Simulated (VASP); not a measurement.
# BaTiO3 in VASP: notebook

The runs below take BaTiO3 through single point, with PBE+D3(BJ).

Program: VASP 6.6.1. These are calculated values, not measurements. Logs are shortened: lines on timing, memory, paths and dates and some standing lists are left out, and cuts for length are marked.

## 1. The cell of the first run

The cell holds a slab with vacuum, 15 atoms: a = 5.655 Å, b = 5.655 Å, c = 16.722 Å, α = 90.00°, β = 90.00°, γ = 120.00°.

## 2. Single point, PBE+D3(BJ)

Input file INCAR:

```
ALGO = Normal ; EDIFF = 1E-7
ENCUT = 520 ; GGA = PE
ISIF = 2 ; ISMEAR = -1
IVDW = 12 ; LASPH = T
LCHARG = F ; LREAL = Auto
LWAVE = F ; NBANDS = 73
NELM = 100 ; PREC = Accurate
SIGMA = 0.05
```

Input file KPOINTS:

```
k-points
0
Gamma
  2 2 1
```

Input file POSCAR:

```
BaTiO3
1.0
    5.6546840000      0.0000000000      0.0000000000
   -2.8273420000      4.8971000000      0.0000000000
    0.0000000000      0.0000000000     16.7216630000
Ba Ti O
3 3 9
Direct
    0.0000000000      0.0000000000      0.0598026644
    0.6338525611      0.3352392232      0.1853882595
    0.4224490324      0.6951461069      0.3415150754
    0.3333299300      0.6666598599      0.1246765947
    0.0440819394      0.0092912132      0.2858029133
    0.7627901063      0.3835535317      0.3996671862
    0.4971003247      0.9942006494      0.0657111676
    0.0058001900      0.5029098854      0.0657111676
    0.4971096955      0.5029098854      0.0657111676
    0.1961693250      0.3449796819      0.2214253451
    0.7278643451      0.8753956423      0.2293013560
    0.1775381291      0.8121132915      0.2324350156
    0.8569035582      0.7223458782      0.3714403286
    0.4363476195      0.1692430214      0.3690183207
    0.9840593040      0.2749382287      0.3602811515
```

Potentials or basis: VASP PAW PBE potentials, release 64 (Ba_sv, Ti_sv, O).

Started as:

```console
> cat potpaw_PBE.64/Ba_sv/POTCAR potpaw_PBE.64/Ti_sv/POTCAR potpaw_PBE.64/O/POTCAR > POTCAR
> mpirun -np 1 vasp_std > vasp.out
```

OUTCAR:

```text
EDIFF = 1E-7
   ENCUT = 520
   GGA = PE
   ISIF = 2
   ISMEAR = -1
   IVDW = 12
   LASPH = T
   LREAL = Auto
   NELM = 100
   PREC = Accurate
 IVDW          = 12

 ion  position               nearest neighbor table
   1  0.000  0.000  0.060-   9 2.83   8 2.83   7 2.83   7 2.83   8 2.83   9 2.83  11 3.13  10 3.19
                             4 3.44   4 3.44   4 3.44   2 3.75   5 3.79   2 3.88   2 4.03
   2  0.634  0.335  0.185-   9 2.50  10 2.57   7 2.61   8 2.71  12 2.90  11 2.92  11 2.99  12 3.01
                            10 3.21  14 3.24   4 3.26   5 3.35   4 3.43   4 3.57   6 3.64   5 3.73
   3  0.422  0.695  0.342-  11 2.40  13 2.44  15 2.45  12 2.57  10 2.66  14 2.68  14 3.05   5 3.18
                            15 3.24  13 3.32   6 3.34   6 3.38   5 3.49   6 3.51   5 3.52   4 3.65
   4  0.333  0.667  0.125-   8 1.88   9 1.88   7 1.88  10 2.26  12 2.33   2 3.26   2 3.43   1 3.44
                             1 3.44   1 3.44   2 3.57   3 3.65
   5  0.044  0.009  0.286-  11 1.82  12 1.86  10 1.97  13 2.02  15 2.11  14 2.38   3 3.18   2 3.35
                             3 3.49   3 3.52   2 3.73   1 3.79
   6  0.763  0.384  0.400-  14 1.70  15 1.77  13 1.78   3 3.34   3 3.38   3 3.51   2 3.64
   7  0.497  0.994  0.066-   4 1.88   2 2.61   1 2.83   1 2.83
   8  0.006  0.503  0.066-   4 1.88   2 2.71   1 2.83   1 2.83
   9  0.497  0.503  0.066-   4 1.88   2 2.50   1 2.83   1 2.83
  10  0.196  0.345  0.221-   5 1.97   4 2.26   2 2.57   3 2.66   1 3.19   2 3.21
  11  0.728  0.875  0.229-   5 1.82   3 2.40   2 2.92   2 2.99   1 3.13
  12  0.178  0.812  0.232-   5 1.86   4 2.33   3 2.57   2 2.90   2 3.01
  13  0.857  0.722  0.371-   6 1.78   5 2.02   3 2.44   3 3.32
  14  0.436  0.169  0.369-   6 1.70   5 2.38   3 2.68   3 3.05   2 3.24
  15  0.984  0.275  0.360-   6 1.77   5 2.11   3 2.45   3 3.24

  LATTYP: Found a hexagonal cell.
 ALAT       =     5.6546840000
 C/A-ratio  =     2.9571348284

  Lattice vectors:

 A1 = (   5.6546840000,   0.0000000000,   0.0000000000)
 A2 = (  -2.8273420000,   4.8971000000,   0.0000000000)
 A3 = (   0.0000000000,   0.0000000000,  16.7216630000)

Analysis of symmetry for initial positions (statically):
=====================================================================
 Subroutine PRICEL returns:
 Original cell was already a primitive cell.

 Routine SETGRP: Setting up the symmetry group for a
 hexagonal supercell.

 Subroutine GETGRP returns: Found  1 space group operations
 (whereof  1 operations were pure point group operations)
 out of a pool of 24 trial point group operations.

The static configuration has the point symmetry C_1 .

Analysis of symmetry for dynamics (positions and initial velocities):
=====================================================================
 Subroutine PRICEL returns:
 Original cell was already a primitive cell.

 Routine SETGRP: Setting up the symmetry group for a
 hexagonal supercell.

 Subroutine GETGRP returns: Found  1 space group operations
 (whereof  1 operations were pure point group operations)
 out of a pool of 24 trial point group operations.

The dynamic configuration has the point symmetry C_1 .

 Subroutine INISYM returns: Found  1 space group operations
 (whereof  1 operations are pure point group operations),
 and found     1 'primitive' translations

----------------------------------------------------------------------------------------

                                     Primitive cell

  volume of cell :     463.0488

  direct lattice vectors                    reciprocal lattice vectors
     5.654684000  0.000000000  0.000000000     0.176844542  0.102101244  0.000000000
    -2.827342000  4.897100000  0.000000000     0.000000000  0.204202487  0.000000000
     0.000000000  0.000000000 16.721663000     0.000000000  0.000000000  0.059802664

  length of vectors
     5.654684000  5.654684005 16.721663000     0.204202487  0.204202487  0.059802664

  position of ions in fractional coordinates (direct lattice)
     0.000000000  0.000000000  0.059802664
     0.633852561  0.335239223  0.185388260
     0.422449032  0.695146107  0.341515075
     0.333329930  0.666659860  0.124676595
     0.044081939  0.009291213  0.285802913
     0.762790106  0.383553532  0.399667186
     0.497100325  0.994200649  0.065711168
     0.005800190  0.502909885  0.065711168
[... 37 lines left out ...]
     0.088422271  0.051050622  0.000000000     0.500000000  0.000000000  0.000000000
     0.000000000  0.102101244  0.000000000     0.000000000  0.500000000  0.000000000
     0.000000000  0.000000000  0.059802664     0.000000000  0.000000000  1.000000000

  Length of vectors
     0.102101244  0.102101244  0.059802664

  Shift w.r.t. Gamma in fractional coordinates (k-lattice)
     0.000000000  0.000000000  0.000000000

 Subroutine IBZKPT returns following result:
 ===========================================

 Found      4 irreducible k-points:

 Following reciprocal coordinates:
            Coordinates               Weight
  0.000000  0.000000  0.000000      1.000000
  0.500000  0.000000  0.000000      1.000000
  0.000000  0.500000  0.000000      1.000000
  0.500000  0.500000  0.000000      1.000000
   k-points           NKPTS =      4   k-points in BZ     NKDIM =      4   number of bands    NBANDS=     73
   number of dos      NEDOS =    301   number of ions     NIONS =     15
   total plane-waves  NPLWV = 222264
   dimension x,y,z NGX =    42 NGY =   42 NGZ =  126
   dimension x,y,z NGXF=    84 NGYF=   84 NGZF=  252
   ions per type =               3   3   9
   NGX,Y,Z   is equivalent  to a cutoff of  12.35, 12.35, 12.53 a.u.
   NGXF,Y,Z  is equivalent  to a cutoff of  24.70, 24.70, 25.05 a.u.
 SYSTEM =  unknown system
   PREC   = accura    normal or accurate (medium, high low for compatibility)
   ISTART =      0    job   : 0-new  1-cont  2-samecut
   ICHARG =      2    charge: 1-file 2-atom 10-const
   ISPIN  =      1    spin polarized calculation?
   LNONCOLLINEAR =      F non collinear calculations
   LSORBIT =      F    spin-orbit coupling
   LASPH  =      T    aspherical Exc in radial PAW
   ENCUT  =  520.0 eV  38.22 Ry    6.18 a.u.  10.51 10.51 31.09*2*pi/ulx,y,z
   NELM   =    100;   NELMIN=  2; NELMDL= -5     # of ELM steps
   EDIFF  = 0.1E-06   stopping-criterion for ELM
   LREAL  =      T    real-space projection
   EDIFFG = 0.1E-05   stopping-criterion for IOM
   NSW    =      0    number of steps for IOM
   IBRION =     -1    ionic relax: 0-MD 1-quasi-New 2-CG
   NFREE  =      0    steps in history (QN), initial steepest desc. (CG)
   ISIF   =      2    stress and relaxation
   ISYM   =      2    0-nonsym 1-usesym 2-fastsym
   POTIM  = 0.5000    time-step for ionic-motion
   TEBEG  =    0.0;   TEEND  =   0.0 temperature during run
   PSTRESS=    0.0 pullay stress
   NELECT =     120.0000    total number of electrons
   NUPDOWN=      -1.0000    fix difference up-down
   EMIN   =  10.00;   EMAX   =-10.00  energy-range for DOS
   EFERMI =   0.00;   METHOD = LEGACY
   ISMEAR =    -1;   SIGMA  =   0.05  broadening in eV -4-tet -1-fermi 0-gaus
   EFERMI_NEDOS =   21; number of points for ismear=-14 and -15
   IALGO  =     38    algorithm
   IMIX   =      4    mixing-type and parameters
     AMIX     =   0.40;   BMIX     =  1.00
     AMIX_MAG =   1.60;   BMIX_MAG =  1.00
  volume/ion in A,a.u.               =      30.87       208.32
  Fermi-wavevector in a.u.,A,eV,Ry     =   1.043742  1.972386 14.822139  1.089396
  Thomas-Fermi vector in A             =   2.178464
   LORBIT       =      0    0 simple, 1 ext, 2 COOP (PROOUT), +10 PAW based schemes
   GGA     = PE    functional components
   LHFCALC =     F    Hartree Fock is set to
   AEXX    =    0.0000 exact exchange contribution
   IVDW    =    12    specifies the selected vdW correction
   LEPSILON=     F    determine dielectric tensor
   LRPA    =     F    only Hartree local field effects (RPA)
 non-spin polarized calculation
  energy-cutoff  :      520.00
  volume of cell :      463.05
 maximum number of plane-waves:     12472
   NGX = 21   NGY = 21   NGZ = 63

 number of electron     119.9999995 magnetization

 Free energy of the ion-electron system (eV)
  ---------------------------------------------------
  ext. energy  EPLUGINS =         0.00000000
  ---------------------------------------------------
  free energy    TOTEN  =      -112.58510337 eV

  energy without entropy =     -112.53291743  energy(sigma->0) =     -112.55901040

 E-fermi :  -0.2545     XC(G=0):  -5.6850

 val. band max:       -0.2555283430   @ k =   0.0000   0.0000   0.0000
 cond. band min:       0.0765901150   @ k =   0.5000   0.0000   0.0000
 fundamental gap:      0.3321184580
 Fermi energy:        -0.2545280037

 k-point     1 :       0.0000    0.0000    0.0000
  band No.  band energies     occupation
      1     -58.0048      2.00000
      2     -57.4221      2.00000
      3     -56.1564      2.00000
      4     -34.5522      2.00000
      5     -34.4378      2.00000
      6     -34.4147      2.00000
[... 289 lines left out ...]
     71       3.4746      0.00000
     72       3.5794      0.00000
 [bands above 72 left out]

------------------------ aborting loop because EDIFF is reached ----------------------------------------

 Edisp (eV)   -2.55214

 E8    (eV) :    -1.1920

  FORCE on cell =-STRESS in cart. coord.  units (eV):
  Direction    XX          YY          ZZ          XY          YZ          ZX
  --------------------------------------------------------------------------------------
  -------------------------------------------------------------------------------------
  Total      13.67151     7.19202    -2.79933     3.77615    -1.91245    -1.94655
  in kB      47.30428    24.88483    -9.68587    13.06570    -6.61719    -6.73517
  external pressure =       20.83 kB  Pullay stress =        0.00 kB

 VOLUME and BASIS-vectors are now :
 -----------------------------------------------------------------------------
  energy-cutoff  :      520.00
  volume of cell :      463.05
      direct lattice vectors                 reciprocal lattice vectors
     5.654684000  0.000000000  0.000000000     0.176844542  0.102101244  0.000000000
    -2.827342000  4.897100000  0.000000000     0.000000000  0.204202487  0.000000000
     0.000000000  0.000000000 16.721663000     0.000000000  0.000000000  0.059802664

 POSITION                                       TOTAL-FORCE (eV/Angst)
 -----------------------------------------------------------------------------------
      0.00000      0.00000      1.00000        -0.197464      0.096861     -0.806420
      2.63640      1.64170      3.10000         2.146433     -0.012883     -0.081138
      0.42340      3.40420      5.71070        -1.688898      0.202097      0.489621
      0.00000      3.26470      2.08480        -0.946161     -0.726726     -3.286865
      0.22300      0.04550      4.77910        -0.179589      0.955665     -3.171597
      3.22890      1.87830      6.68310         1.199483      0.103267      0.704605
      0.00000      4.86870      1.09880        -0.046225     -1.420716      1.878070
     -1.38910      2.46280      1.09880         1.435486      0.975709      1.870975
      1.38910      2.46280      1.09880        -1.355862      0.983414      1.543157
      0.13390      1.68940      3.70260         0.789042     -0.741462      0.111489
      1.64080      4.28690      3.83430         0.416417     -0.070362     -0.667607
     -1.29220      3.97700      3.88670        -0.435247      1.114042     -0.428070
      2.80320      3.53740      6.21110         1.356942      0.061380      0.881805
      1.98890      0.82880      6.17060        -1.274585     -0.366147     -0.340179
      4.78720      1.34640      6.02450        -1.219771     -1.154141      1.302154
 -----------------------------------------------------------------------------------
    total drift:                                0.009401     -0.011333     -0.020273

  FREE ENERGIE OF THE ION-ELECTRON SYSTEM (eV)
  ---------------------------------------------------
  free  energy   TOTEN  =      -115.1372431527 eV

  energy  without entropy=     -115.0850572142  energy(sigma->0) =     -115.11115018
```

Run time: 9.8 min. Hardware: 1 thread of Intel Xeon Platinum 8259CL at 2.50GHz (Skylake/Cascade Lake), shared host; peak memory 0.52 GiB.

Results:

| Property | Result |
| --- | --- |
| Free energy | -115.1372 eV |
| Largest force | 3.497 eV/Å |
| Dispersion energy per atom | -0.170 eV |

Forces on the atoms (eV/Å):
```
Ba  -0.197  0.097 -0.806
Ba   2.146 -0.013 -0.081
Ba  -1.689  0.202  0.490
Ti  -0.946 -0.727 -3.287
Ti  -0.180  0.956 -3.172
Ti   1.199  0.103  0.705
O   -0.046 -1.421  1.878
O    1.435  0.976  1.871
O   -1.356  0.983  1.543
O    0.789 -0.741  0.111
O    0.416 -0.070 -0.668
O   -0.435  1.114 -0.428
O    1.357  0.061  0.882
O   -1.275 -0.366 -0.340
O   -1.220 -1.154  1.302
```

Caveat: the k points lie up to 0.64 Å⁻¹ apart; spin-orbit coupling is left out, which moves the levels of the heavy elements; semilocal functionals often make such compounds metallic where correlation or magnetic order opens a gap, which also shifts bond lengths.

## 3. Single point, PBE+D3(BJ)

Input file INCAR:

```
SYSTEM = BaTiO3
ALGO = Normal
EDIFF = 1E-6
ENCUT = 520
GGA = PE
ISIF = 2
ISMEAR = -1
IVDW = 12
LASPH = .True.
LCHARG = .True.
LELF = .True.
LREAL = Auto
LVHAR = .True.
LWAVE = .False.
NBANDS = 73
NELM = 100
PREC = Accurate
SIGMA = 0.05
```

Input file KPOINTS:

```
k-points
0
Gamma
  2 2 1
  0 0 0
```

Input file POSCAR:

```
BaTiO3
1.0
    5.6546840000      0.0000000000      0.0000000000
   -2.8273420000      4.8971000000      0.0000000000
    0.0000000000      0.0000000000     16.7216630000
Ba Ti O
3 3 9
Direct
    0.0000000000      0.0000000000      0.0598026644
    0.6619768026      0.3605399114      0.1939759221
    0.4287397490      0.6872843111      0.3543367666
    0.3333299300      0.6666598599      0.1246765947
    0.0637930872     -0.0078413755      0.2819396611
    0.7517832201      0.3200873987      0.4235942322
    0.4971003247      0.9942006494      0.0657111676
    0.0058001900      0.5029098854      0.0657111676
    0.4971096955      0.5029098854      0.0657111676
    0.1905823458      0.3393232730      0.2436779165
    0.7519767792      0.8874027486      0.2321659036
    0.1891487415      0.8307365584      0.2195116598
    0.9392626316      0.6612689143      0.3830480258
    0.4381859644      0.1651385514      0.3630978570
    0.9228943248      0.1612382839      0.4177455316
```

Potentials or basis: VASP PAW PBE potentials, release 64 (Ba_sv, Ti_sv, O).

Started as:

```console
> cat potpaw_PBE.64/Ba_sv/POTCAR potpaw_PBE.64/Ti_sv/POTCAR potpaw_PBE.64/O/POTCAR > POTCAR
> mpirun -np 1 vasp_std > vasp.out
```

Wall time 7 min (1 thread of Intel Xeon Platinum 8259CL at 2.50GHz (Skylake/Cascade Lake), shared host); peak memory 0.53 GiB.

The run converged. Its results:

| Quantity | Value |
| --- | --- |
| Free energy | -115.3164 eV |
| Largest force | 5.944 eV/Å |
| Band gap on the k mesh | 0.11 eV, direct |
| Dispersion energy per atom | -0.165 eV |

Forces on the atoms (eV/Å):
```
Ba  -0.055  0.060 -1.026
Ba   1.437 -0.716 -0.863
Ba  -0.433 -0.748  0.060
Ti  -0.990  0.452 -4.514
Ti  -0.051  1.238  1.092
Ti  -5.092  3.015 -0.553
O    0.108 -1.635  2.262
O    1.592  0.823  2.333
O   -1.209  0.730  2.329
O    0.733  0.314 -0.455
O   -1.292 -1.346 -0.086
O    1.004 -0.125 -0.416
O   -0.121 -0.185 -0.158
O    0.741  0.203  0.694
O    3.627 -2.081 -0.699
```

Levels at points of the mesh, in eV from the valence-band top:
```tsv
k point	band 57	band 58	band 59	band 60	band 61	band 62	band 63	band 64
(0.00, 0.00, 0.00)	-1.22	-0.13	-0.07	0.00	0.11	1.73	2.04	2.32
(0.50, 0.00, 0.00)	-0.86	-0.57	-0.55	-0.19	0.46	1.46	2.21	2.38
(0.00, 0.50, 0.00)	-0.83	-0.57	-0.52	-0.25	0.50	1.54	2.11	2.27
(0.50, 0.50, 0.00)	-0.78	-0.61	-0.60	-0.25	0.44	1.76	2.04	2.30
```

Caveat: the k points lie up to 0.64 Å⁻¹ apart; spin-orbit coupling is left out, which moves the levels of the heavy elements.
